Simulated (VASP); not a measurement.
# HfMo2As4: single point with PBE

Crystal: HfMo2As4.

```
Hf Mo As
1.0
     4.75524    0.00000    0.00000
    -2.37762    4.11815    0.00000
     0.00000    0.00000    7.63492
Hf Mo As
1 2 4
Cartesian
  0.0000 0.0000 0.0000
  0.0000 0.0000 4.9128
  0.0000 0.0000 2.7221
  0.0000 2.7454 0.0000
  2.3776 1.3727 0.0000
  0.0000 2.7454 3.8175
  2.3776 1.3727 3.8175
```

The cell was generated, and may not be a known phase.

```yaml
Program: VASP 6.6.1
Task: single point
Functional: PBE
Potentials_or_basis: VASP PAW PBE potentials, release 64 (Hf_pv, Mo_sv, As)
Cutoff: 500 eV
k_mesh: 4 × 4 × 2
Occupations: gaussian, width 0.2 eV
Spin: no spin polarisation
```

```json
{"Pressure": "-0.2 GPa", "Largest force": "0.188 eV/Å", "Band gap on the k mesh": "zero (bands 29 and 30 overlap by 0.33 eV)"}
```

Forces in eV/Å, atoms in the order of the input:
```
Hf   0.000  0.000  0.000
Mo   0.000  0.000  0.188
Mo   0.000  0.000 -0.188
As   0.000  0.000  0.000
As   0.000  0.000  0.000
As   0.000  0.000  0.000
As   0.000  0.000  0.000
```

Stress tensor (GPa, compression positive):
```
-0.33  0.00  0.00
 0.00 -0.33  0.00
 0.00  0.00  0.19
```

Levels at points of the mesh, in eV from the Fermi level:
| k point | band 25 | band 26 | band 27 | band 28 | band 29 | band 30 | band 31 | band 32 | band 33 | band 34 |
| --- | --- | --- | --- | --- | --- | --- | --- | --- | --- | --- |
| (0.00, 0.00, 0.00) | -0.35 | -0.35 | -0.01 | -0.01 | 0.11 | 0.11 | 0.17 | 0.61 | 1.84 | 1.84 |
| (0.50, 0.00, 0.00) | -1.26 | -1.10 | -0.36 | -0.22 | -0.01 | 0.14 | 0.27 | 0.76 | 1.83 | 2.05 |
| (0.00, 0.00, 0.50) | -0.69 | -0.21 | -0.21 | 0.04 | 0.04 | 0.26 | 0.26 | 0.97 | 1.46 | 1.79 |
| (0.50, 0.00, 0.50) | -1.90 | -1.12 | -1.03 | -0.46 | -0.36 | 0.37 | 0.50 | 0.82 | 1.43 | 1.60 |

Wall time 61 s on 1 thread of Intel Xeon 8481C, with other jobs on the host, peak memory 0.27 GiB.

Caveat: the k points lie up to 0.41 Å⁻¹ apart; spin-orbit coupling is left out, which moves the levels of the heavy elements.
